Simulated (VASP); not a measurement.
# MnF2 (nm) (P4_2/mnm) in VASP: single point with PBE

Aim: the single point of MnF2 (nm) with PBE.

All numbers are computed with VASP 6.6.1; they aren't measurements. Logs are shortened: lines on timing, memory, paths and dates and some standing lists are left out, and cuts for length are marked.

### 1 The cell of the first run

Symmetry: P4_2/mnm, No. 136, tetragonal system. Conventional cell: a = 4.879 Å, b = 4.879 Å, c = 2.706 Å, α = 90.00°, β = 90.00°, γ = 90.00°. Within 2.6 Å of Mn (site symmetry mmm) lie 6 F at 1.99 Å. Within 2.6 Å of F (site symmetry m2m) lie 3 Mn at 1.99 Å.

### 2 Single point, PBE

The input, INCAR:

```
  PREC = Accurate
  ENCUT = 600
  EDIFF = 1E-6
  ISMEAR = 0
  SIGMA = 0.1
  LREAL = F
  LASPH = T
  NELM = 120
  ALGO = Normal
  ISIF = 2
  LWAVE = F
  LCHARG = F
  GGA = PE
  NBANDS = 36
  GGA_COMPAT = F
```

The input, KPOINTS:

```
regular mesh
0
Gamma
  8 8 14
```

The input, POSCAR:

```
MnF2
1.0
    4.8789824191      0.0000000000      0.0000000000
    0.0000000000      4.8789824191      0.0000000000
    0.0000000000      0.0000000000      2.7058293687
Mn F
2 4
Direct
    0.0000000000      0.0000000000      0.0000000000
    0.5000000000      0.5000000000      0.5000000000
    0.2877468823      0.2877468823      0.0000000000
    0.2122531177      0.7877468823      0.5000000000
    0.7122531177      0.7122531177      0.0000000000
    0.7877468823      0.2122531177      0.5000000000
```

Potentials or basis: VASP PAW PBE potentials, release 64 (Mn_pv, F).

On the command line:

```
$ cat potpaw_PBE.64/Mn_pv/POTCAR potpaw_PBE.64/F/POTCAR > POTCAR
$ mpirun -np 1 vasp_std > vasp.out
```

OUTCAR:

```text
PREC = Accurate
   ENCUT = 600
   EDIFF = 1E-6
   ISMEAR = 0
   LREAL = F
   LASPH = T
   NELM = 120
   ISIF = 2
   GGA = PE

 ion  position               nearest neighbor table
   1  0.000  0.000  0.000-   3 1.99   5 1.99   4 1.99   6 1.99   4 1.99   6 1.99
   2  0.500  0.500  0.500-   4 1.99   6 1.99   5 1.99   3 1.99   3 1.99   5 1.99
   3  0.288  0.288  0.000-   1 1.99   2 1.99   2 1.99
   4  0.212  0.788  0.500-   2 1.99   1 1.99   1 1.99
   5  0.712  0.712  0.000-   1 1.99   2 1.99   2 1.99
   6  0.788  0.212  0.500-   2 1.99   1 1.99   1 1.99

  LATTYP: Found a simple tetragonal cell.
 ALAT       =     4.8789824191
 C/A-ratio  =     0.5545888745

  Lattice vectors:

 A1 = (   4.8789824191,   0.0000000000,   0.0000000000)
 A2 = (   0.0000000000,   4.8789824191,   0.0000000000)
 A3 = (   0.0000000000,   0.0000000000,   2.7058293687)

Analysis of symmetry for initial positions (statically):
=====================================================================
 Subroutine PRICEL returns:
 Original cell was already a primitive cell.

 Routine SETGRP: Setting up the symmetry group for a
 simple tetragonal supercell.

 Subroutine GETGRP returns: Found 16 space group operations
 (whereof  8 operations were pure point group operations)
 out of a pool of 16 trial point group operations.

The static configuration has the point symmetry D_2h.
 The point group associated with its full space group is D_4h.

Analysis of symmetry for dynamics (positions and initial velocities):
=====================================================================
 Subroutine PRICEL returns:
 Original cell was already a primitive cell.

 Routine SETGRP: Setting up the symmetry group for a
 simple tetragonal supercell.

 Subroutine GETGRP returns: Found 16 space group operations
 (whereof  8 operations were pure point group operations)
 out of a pool of 16 trial point group operations.

The dynamic configuration has the point symmetry D_2h.
 The point group associated with its full space group is D_4h.

 Subroutine INISYM returns: Found 16 space group operations
 (whereof  8 operations are pure point group operations),
 and found     1 'primitive' translations

----------------------------------------------------------------------------------------

                                     Primitive cell

  volume of cell :      64.4108

  direct lattice vectors                    reciprocal lattice vectors
     4.878982419  0.000000000  0.000000000     0.204960771  0.000000000  0.000000000
     0.000000000  4.878982419  0.000000000     0.000000000  0.204960771  0.000000000
     0.000000000  0.000000000  2.705829369     0.000000000  0.000000000  0.369572454

  length of vectors
     4.878982419  4.878982419  2.705829369     0.204960771  0.204960771  0.369572454

  position of ions in fractional coordinates (direct lattice)
     0.000000000  0.000000000  0.000000000
     0.500000000  0.500000000  0.500000000
     0.287746882  0.287746882  0.000000000
     0.212253118  0.787746882  0.500000000
     0.712253118  0.712253118  0.000000000
     0.787746882  0.212253118  0.500000000

  ion indices of the primitive-cell ions
   primitive index   ion index
                 1           1
                 2           2
                 3           3
                 4           4
                 5           5
                 6           6

----------------------------------------------------------------------------------------

 KPOINTS: regular mesh

Automatic generation of k-mesh.
 Grid dimensions read from file:
 generate k-points for:    8    8   14

 Generating k-lattice:

  Cartesian coordinates                     Fractional coordinates (reciprocal lattice)
     0.025620096  0.000000000  0.000000000     0.125000000  0.000000000  0.000000000
     0.000000000  0.025620096  0.000000000     0.000000000  0.125000000  0.000000000
     0.000000000  0.000000000  0.026398032     0.000000000  0.000000000  0.071428571

  Length of vectors
     0.025620096  0.025620096  0.026398032

  Shift w.r.t. Gamma in fractional coordinates (k-lattice)
     0.000000000  0.000000000  0.000000000

 Subroutine IBZKPT returns following result:
 ===========================================

 Found    120 irreducible k-points:

 Following reciprocal coordinates:
            Coordinates               Weight
  0.000000  0.000000  0.000000      1.000000
  0.125000  0.000000  0.000000      4.000000
  0.250000  0.000000  0.000000      4.000000
  0.375000  0.000000  0.000000      4.000000
  0.500000  0.000000  0.000000      2.000000
  0.125000  0.125000  0.000000      4.000000
[... 16 lines left out ...]
  0.375000  0.125000  0.071429     16.000000
  0.500000  0.125000  0.071429      8.000000
 [... further k-points ...]
   k-points           NKPTS =    120   k-points in BZ     NKDIM =    120   number of bands    NBANDS=     36
   number of dos      NEDOS =    301   number of ions     NIONS =      6
   total plane-waves  NPLWV =  38400
   dimension x,y,z NGX =    40 NGY =   40 NGZ =   24
   dimension x,y,z NGXF=    80 NGYF=   80 NGZF=   48
   ions per type =               2   4
   NGX,Y,Z   is equivalent  to a cutoff of  13.63, 13.63, 14.75 a.u.
   NGXF,Y,Z  is equivalent  to a cutoff of  27.26, 27.26, 29.49 a.u.
 SYSTEM =  unknown system
   PREC   = accura    normal or accurate (medium, high low for compatibility)
   ISTART =      0    job   : 0-new  1-cont  2-samecut
   ICHARG =      2    charge: 1-file 2-atom 10-const
   ISPIN  =      1    spin polarized calculation?
   LNONCOLLINEAR =      F non collinear calculations
   LSORBIT =      F    spin-orbit coupling
   LASPH  =      T    aspherical Exc in radial PAW
   ENCUT  =  600.0 eV  44.10 Ry    6.64 a.u.   9.74  9.74  5.40*2*pi/ulx,y,z
   NELM   =    120;   NELMIN=  2; NELMDL= -5     # of ELM steps
   EDIFF  = 0.1E-05   stopping-criterion for ELM
   LREAL  =      F    real-space projection
   EDIFFG = 0.1E-04   stopping-criterion for IOM
   NSW    =      0    number of steps for IOM
   IBRION =     -1    ionic relax: 0-MD 1-quasi-New 2-CG
   NFREE  =      0    steps in history (QN), initial steepest desc. (CG)
   ISIF   =      2    stress and relaxation
   ISYM   =      2    0-nonsym 1-usesym 2-fastsym
   POTIM  = 0.5000    time-step for ionic-motion
   TEBEG  =    0.0;   TEEND  =   0.0 temperature during run
   PSTRESS=    0.0 pullay stress
   NELECT =      54.0000    total number of electrons
   NUPDOWN=      -1.0000    fix difference up-down
   EMIN   =  10.00;   EMAX   =-10.00  energy-range for DOS
   EFERMI =   0.00;   METHOD = LEGACY
   ISMEAR =     0;   SIGMA  =   0.10  broadening in eV -4-tet -1-fermi 0-gaus
   EFERMI_NEDOS =   21; number of points for ismear=-14 and -15
   IALGO  =     38    algorithm
   IMIX   =      4    mixing-type and parameters
     AMIX     =   0.40;   BMIX     =  1.00
     AMIX_MAG =   1.60;   BMIX_MAG =  1.00
  volume/ion in A,a.u.               =      10.74        72.44
  Fermi-wavevector in a.u.,A,eV,Ry     =   1.543665  2.917104 32.421353  2.382902
  Thomas-Fermi vector in A             =   2.649296
   LORBIT       =      0    0 simple, 1 ext, 2 COOP (PROOUT), +10 PAW based schemes
   GGA     = PE    functional components
   LHFCALC =     F    Hartree Fock is set to
   AEXX    =    0.0000 exact exchange contribution
   IVDW    =     0    specifies the selected vdW correction
   LEPSILON=     F    determine dielectric tensor
   LRPA    =     F    only Hartree local field effects (RPA)
 non-spin polarized calculation
 Gauss-broadening in eV      SIGMA  =   0.10
  energy-cutoff  :      600.00
  volume of cell :       64.41
 maximum number of plane-waves:      2175
 NGX is ok and might be reduce to    40
   NGX = 19   NGY = 19   NGZ = 11

 number of electron      53.9999931 magnetization

 Free energy of the ion-electron system (eV)
  ---------------------------------------------------
  ext. energy  EPLUGINS =         0.00000000
  ---------------------------------------------------
  free energy    TOTEN  =       -34.36712189 eV

  energy without entropy =      -34.32165502  energy(sigma->0) =      -34.34438846

 E-fermi :   5.2857     XC(G=0): -10.8984

 val. band max:        5.2840388787   @ k =   0.3750   0.0000   0.0714
 cond. band min:       5.2884984642   @ k =   0.5000   0.0000   0.1429
 fundamental gap:      0.0044595855
 Fermi energy:         5.2857279099

 k-point     1 :       0.0000    0.0000    0.0000
  band No.  band energies     occupation
      1     -43.1853      2.00000
      2     -43.1853      2.00000
      3     -42.9391      2.00000
      4     -42.9364      2.00000
      5     -42.7626      2.00000
      6     -42.7626      2.00000
[... 28 lines left out ...]
     35      13.1224      0.00000
     36      14.7243      0.00000

 k-point     2 :       0.1250    0.0000    0.0000
  band No.  band energies     occupation
      1     -43.1853      2.00000
      2     -43.1853      2.00000
      3     -42.9390      2.00000
      4     -42.9365      2.00000
      5     -42.7627      2.00000
      6     -42.7627      2.00000
[... 28 lines left out ...]
     35      13.2596      0.00000
     36      14.8832      0.00000

 k-point     3 :       0.2500    0.0000    0.0000
  band No.  band energies     occupation
      1     -43.1852      2.00000
      2     -43.1852      2.00000
      3     -42.9387      2.00000
      4     -42.9368      2.00000
      5     -42.7628      2.00000
      6     -42.7628      2.00000
[... 28 lines left out ...]
     35      13.6494      0.00000
     36      14.9289      0.00000
[... 742 lines left out ...]
 k-point    23 :       0.3750    0.1250    0.0714
  band No.  band energies     occupation
      1     -43.1836      2.00000
      2     -43.1835      2.00000
      3     -42.9480      2.00000
      4     -42.9471      2.00000
      5     -42.7620      2.00000
      6     -42.7619      2.00000
[... 28 lines left out ...]
     35      13.7444      0.00000
     36      14.7412      0.00000

 k-point    24 :       0.5000    0.1250    0.0714
  band No.  band energies     occupation
      1     -43.1835      2.00000
      2     -43.1835      2.00000
      3     -42.9476      2.00000
      4     -42.9476      2.00000
      5     -42.7620      2.00000
      6     -42.7620      2.00000
[... 28 lines left out ...]
     35      14.2576      0.00000
     36      14.2576      0.00000

 [... further k-points ...]

------------------------ aborting loop because EDIFF is reached ----------------------------------------

  FORCE on cell =-STRESS in cart. coord.  units (eV):
  Direction    XX          YY          ZZ          XY          YZ          ZX
  --------------------------------------------------------------------------------------
  -------------------------------------------------------------------------------------
  Total        0.1080102      0.1080102      0.2170920      0.0000000      0.0000000      0.0000000
  in kB        2.6866821      2.6866821      5.4000212      0.0000000      0.0000000      0.0000000
  external PRESSURE =       3.5911285 kB  Pullay stress =       0.0000000 kB

 VOLUME and BASIS-vectors are now :
 -----------------------------------------------------------------------------
  energy-cutoff  :      600.00
  volume of cell :       64.41
      direct lattice vectors                 reciprocal lattice vectors
     4.878982419  0.000000000  0.000000000     0.204960771  0.000000000  0.000000000
     0.000000000  4.878982419  0.000000000     0.000000000  0.204960771  0.000000000
     0.000000000  0.000000000  2.705829369     0.000000000  0.000000000  0.369572454

 POSITION                                       TOTAL-FORCE (eV/Angst)
 -----------------------------------------------------------------------------------
      0.00000      0.00000      0.00000         0.000000      0.000000     -0.000000
      2.43949      2.43949      1.35291         0.000000      0.000000     -0.000000
      1.40391      1.40391      0.00000        -0.017847     -0.017847      0.000000
      1.03558      3.84340      1.35291         0.017847     -0.017847      0.000000
      3.47507      3.47507      0.00000         0.017847      0.017847     -0.000000
      3.84340      1.03558      1.35291        -0.017847      0.017847     -0.000000
 -----------------------------------------------------------------------------------
    total drift:                                0.000000     -0.000000     -0.000000

  FREE ENERGIE OF THE ION-ELECTRON SYSTEM (eV)
  ---------------------------------------------------
  free  energy   TOTEN  =       -34.3671218916 eV

  energy  without entropy=      -34.3216550229  energy(sigma->0) =      -34.34438846
```

Run time: 5.9 min. Hardware: 1 thread of Intel Xeon 8259CL, shared host; peak memory 0.37 GiB.

Results:

```yaml
Free_energy: -34.3671 eV
Pressure: 0.4 GPa
Largest_force: 0.025 eV/Å
Band_gap_on_the_k_mesh: zero (band 27 reaches 5.71 eV, above the bottom of band 28 at 4.98 eV)
```

Forces on the atoms (eV/Å):
```
Mn   0.000  0.000  0.000
Mn   0.000  0.000  0.000
F   -0.018 -0.018  0.000
F    0.018 -0.018  0.000
F    0.018  0.018  0.000
F   -0.018  0.018  0.000
```

Caveat: the run has no spin polarisation; semilocal functionals often make such compounds metallic where correlation or magnetic order opens a gap, which also shifts bond lengths. Spin polarisation is off, so any magnetic state and its effect on volume and gap are missing.
